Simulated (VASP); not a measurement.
Here is a VASP 6.6.1 calculation.

Contents of INCAR:

```
  PREC = Accurate
  ENCUT = 500
  EDIFF = 1E-6
  ISMEAR = 0
  SIGMA = 0.1
  LREAL = F
  LASPH = T
  NELM = 120
  ALGO = Normal
  ISIF = 2
  LWAVE = F
  LCHARG = F
  GGA = CA
  NBANDS = 19
  GGA_COMPAT = F
```

File KPOINTS:

```
Automatic mesh
0
Gamma
  16 16 16
```

The input POSCAR:

```
Cr
1.0
    2.8160856969      0.0000000000      0.0000000000
    0.0000000000      2.8160856969      0.0000000000
    0.0000000000      0.0000000000      2.8160856969
Cr
2
Direct
    0.0000000000      0.0000000000      0.0000000000
    0.5000000000      0.5000000000      0.5000000000
```

Potentials or basis: VASP PAW LDA potentials, release 64 (Cr_pv).

The run is started by

```sh
$ cat potpaw_LDA.64/Cr_pv/POTCAR > POTCAR
$ mpirun -np 1 vasp_std > vasp.out
```

Q: Estimate the band gap on the k mesh.

A: Zero (bands 12 and 13 overlap by 1.58 eV).

Q: What does it give for the pressure?

A: -8.5 GPa.

Caveat: the cell stands under tension; the run has no spin polarisation. Spin polarisation is off, so any magnetic state and its effect on volume and gap are missing.

Cost: the LDA single point behind this (2 atoms in its input) took 83 s on one MPI rank of Intel Xeon 8481C. The host was shared with other jobs, which can slow a run.
